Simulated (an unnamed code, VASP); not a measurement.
# One calculation of B, two programs

The input INCAR:

```
  PREC = Accurate
  ENCUT = 520
  EDIFF = 1E-6
  ISMEAR = -1
  SIGMA = 0.1
  LREAL = F
  LASPH = T
  NELM = 60
  ALGO = Normal
  ISIF = 2
  LWAVE = F
  LCHARG = F
  GGA = CA
  NBANDS = 12
```

File KPOINTS:

```
Automatic mesh
0
Gamma
  14 14 13
```

File POSCAR:

```
B
1.0
    2.7925464869      0.0000000000      0.0000000000
   -1.3962732435      2.4184161989      0.0000000000
    0.0000000000      0.0000000000      2.7503005957
B
3
Direct
    0.0000000000      0.0000000000      0.0000000000
    0.3333333333      0.6666666667      0.5000000000
    0.6666666667      0.3333333333      0.5000000000
```

Input for the unnamed code:

```yaml
crystal:
  lattice:
    - [2.7925464869, 0.0, 0.0]
    - [-1.3962732435, 2.4184161989, 0.0]
    - [0.0, 0.0, 2.7503005957]
  atoms:
    - { symbol: B, position: [0.0, 0.0, 0.0] }
    - { symbol: B, position: [0.3333333333, 0.6666666667, 0.5] }
    - { symbol: B, position: [0.6666666667, 0.3333333333, 0.5] }
hamiltonian:
  xc: lda
  pseudopotentials:
    kind: paw
    paw:
      B: "pseudopotentials/B.paw"
basis:
  ecutwfc: 420
  fft_grid_basis: typed
kpoints:
  mp_grid: { grid: [14, 14, 13], shift: [0, 0, 0] }
magnetization:
  spin_polarized: false
scf:
  occupations: { method: fermi_dirac, width: 0.1 }
  lower_state_search: "off"
output:
  stress: true
  write_density: true
  write_potential: true
  elf: true
  volumetric_format: npy
```

Alike in both runs: task single point; functional LDA; k mesh 14 × 14 × 13; occupations fermi-dirac, width 0.1 eV; no spin polarisation.

|  | VASP | unnamed code |
| --- | --- | --- |
| version | VASP 6.6.1 | unnamed code |
| potentials or method | VASP PAW LDA potentials, release 64 (B), cutoff 520 eV | plane waves (420 eV) with PAW, scalar-relativistic |
| valence electrons in the cell | 9 | 9 |

|  | VASP | unnamed code | unnamed code less VASP |
| --- | --- | --- | --- |
| pressure (GPa) | 11.2 | 10.8 | -0.38 |
| traceless stress, the component that is largest in VASP (GPa) | -4.13 | -4.01 | +0.119 |

LDA's correlation is that of Perdew and Zunger in VASP and of Perdew and Wang (1992) in the unnamed code.
